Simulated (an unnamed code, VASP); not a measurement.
InSb in VASP and in the unnamed code

INCAR

```
ALGO = Normal
EDIFF = 1E-6
ENCUT = 500
GGA = PS
GGA_COMPAT = F
ISIF = 2
ISMEAR = 0
LASPH = T
LCHARG = F
LREAL = F
LWAVE = F
NBANDS = 16
NELM = 120
PREC = Accurate
SIGMA = 0.01
```

KPOINTS

```
k-points
0
Gamma
  10 10 10
```

POSCAR

```
InSb
1.0
    0.0000000000      3.2710609071      3.2273852557
    3.2710609071      0.0000000000      3.2273852557
    3.2710609071      3.2710609071      0.0000000000
In Sb
1 1
Direct
    0.0000000000      0.0000000000      0.0000000000
    0.2500000000      0.2500000000      0.2500000000
```

Input for the unnamed code:

```yaml
crystal:
  lattice:
    - [0.0, 3.2710609071, 3.2273852557]
    - [3.2710609071, 0.0, 3.2273852557]
    - [3.2710609071, 3.2710609071, 0.0]
  atoms:
    - { symbol: In, position: [0.0, 0.0, 0.0] }
    - { symbol: Sb, position: [0.25, 0.25, 0.25] }
basis: {}
kpoints:
  mp_grid: { grid: [10, 10, 10] }
  band_path:
    path:
      - [0.0, 0.0, 0.0]
      - [0.0, 0.0, 0.0]
      - [0.4078490529, 0.4078490529, 0.0]
      - [0.0, 0.4107939512, 0.4107939512]
      - [0.5, 0.5, 0.5]
      - [0.0, 0.0, 0.5]
      - [0.0061638518, 0.0061638518, 0.0]
      - [-0.0061638518, -0.0061638518, 0.0]
      - [0.0061638518, 0.0061638518, 0.0]
      - [-0.0061638518, -0.0061638518, 0.0]
    npoints: 1
hamiltonian:
  xc: pbesol
  pseudopotentials: { kind: all_electron, lapw: {} }
scf:
  occupations: { method: gaussian, width: 0.01 }
  n_extra_bands: 5
output:
  forces: true
  stress: true
  eigenvalues: true
```

Alike in both runs: task single point; functional PBEsol; k mesh 10 × 10 × 10; occupations gaussian, width 0.01 eV; no spin polarisation.

|  | VASP | unnamed code |
| --- | --- | --- |
| version | VASP 6.6.1 | unnamed code |
| potentials or method | VASP PAW PBE potentials, release 64 (In_d, Sb), cutoff 500 eV | scalar-relativistic, all-electron LAPW |

```csv
,VASP,unnamed code,unnamed code less VASP
gap on the k mesh at the Fermi level (eV),0.06,0.06,0.000
least direct gap on the mesh (eV),0.06,0.06,0.000
pressure (GPa),0.1,0.1,-0.01
"traceless stress, the component that is largest in VASP (GPa)",0.23,0.23,0.000
```

VASP's potentials were made for PBE, not for PBEsol. The unnamed code ran all-electron here, and VASP with PAW potentials.

Spin-orbit coupling is off throughout.

How long it took:

- unnamed code: 25 s of wall time on 2 threads of an Intel Xeon at 2.3 GHz, started by `dft run input.yaml --threads 2 --pin off --max-ram 6144MiB --backend cpu --events-out ev --progress --plain --runs-dir out`.

Each time is that of a single run on a host shared with other jobs, which can slow it. A run may also have computed things that aren't shown. The unnamed code was a development build. These times show the scale of the cost.
